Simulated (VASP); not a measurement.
A run of VASP 6.6.1 is set up as follows.

File INCAR:

```
PREC     = Accurate       # precision mode
ENCUT    = 650            # plane-wave cutoff, eV
EDIFF    = 1E-6           # SCF threshold, eV
ISMEAR   = -1             # smearing method
SIGMA    = 0.01           # smearing width, eV
LREAL    = Auto         
LASPH    = T              # aspherical terms in the spheres
NELM     = 120            # most SCF steps
ALGO     = Normal         # electronic algorithm
ISIF     = 2              # what is computed and relaxed
LWAVE    = F              # write WAVECAR
LCHARG   = T              # write CHGCAR
GGA      = PE             # functional
LELF     = T              # ELF
LVHAR    = T            
NELECT   = 194.0        
NBANDS   = 116            # bands
GGA_COMPAT= F            
ISYM     = -1
```

KPOINTS

```
explicit points
1
Reciprocal
  0.25000000   0.25000000   0.25000000 1
```

Contents of POSCAR:

```
LiTi8O16
1.0
    0.0000000000     -7.5970067500      0.0000000000
    7.5970067500      0.0000000000      0.0000000000
   -1.8992516900      1.8992516900      4.8515712600
Ti O Li
8 16 1
Direct
   -0.0065733902      0.0051670232     -0.0044544332
    0.3766595700      0.1152884714      0.4790872638
   -0.0062192979      0.5141896119      0.0058933485
    0.3765650573      0.6172624872      0.4929600890
    0.4975226781      0.0010593835     -0.0176800454
    0.8654833220      0.1193136546      0.4883063389
    0.5055892846      0.5106061289     -0.0008702335
    0.8773031889      0.6209276104      0.5031066987
    0.4633682091      0.2275848199      0.8985367351
    0.1036319289      0.1003946013      0.4192332527
    0.2679720064      0.0287933325      0.0740718791
    0.3941020106      0.3967706932      0.5826829801
    0.4781660290      0.7300895909      0.9090562137
    0.1031293537      0.6068814400      0.4109983948
    0.2709239361      0.5191461718      0.0779912279
    0.4057276258      0.8955884516      0.5773834599
    0.9827739619      0.2302492916      0.9073433665
    0.6006219730      0.1033066323      0.4024770317
    0.7693031918      0.0350557200      0.0808389651
    0.9081869002      0.3989043462      0.5906010334
    0.9703318480      0.7321128942      0.9144251959
    0.6037455797      0.5935516964      0.4076475216
    0.7711431792      0.5198484176      0.0846527811
    0.8930111854      0.8985466550      0.5865699683
    0.2090108317      0.2570692331      0.8418313946
```

Potentials or basis: VASP PAW PBE potentials, release 64 (Ti_sv, O, Li_sv).

Command:

```sh
$ cat potpaw_PBE.64/Ti_sv/POTCAR potpaw_PBE.64/O/POTCAR potpaw_PBE.64/Li_sv/POTCAR > POTCAR
$ mpirun -np 1 vasp_std > vasp.out
```

Problem. What does it give for the largest force?

Solution. 0.444 eV/Å.

Forces in eV/Å, atoms in the order of the input:
```
Ti  -0.009 -0.005  0.008
Ti   0.052  0.015  0.006
Ti  -0.027 -0.024 -0.021
Ti   0.036  0.005 -0.028
Ti  -0.018 -0.011  0.013
Ti   0.015 -0.008  0.016
Ti  -0.001  0.007 -0.043
Ti   0.015 -0.007 -0.030
O    0.005 -0.063  0.015
O    0.026 -0.002  0.047
O    0.085  0.010 -0.047
O    0.002 -0.062 -0.035
O    0.035  0.034  0.004
O    0.002 -0.017 -0.001
O   -0.032  0.015 -0.041
O    0.014  0.014 -0.038
O    0.019  0.056  0.005
O   -0.015 -0.009 -0.009
O   -0.007  0.002 -0.025
O   -0.005  0.056 -0.038
O    0.049 -0.025  0.019
O    0.050  0.004 -0.001
O    0.042  0.011 -0.025
O    0.024 -0.016 -0.014
Li  -0.358  0.022  0.262
```

Caveat: the cell carries a net charge on a neutralising background, which shifts energy and pressure.

The PBE single point behind this (25 atoms in its input) took 2.1 min on one MPI rank of Intel Xeon Platinum 8375C (Ice Lake). The host was shared, so the time is rough.
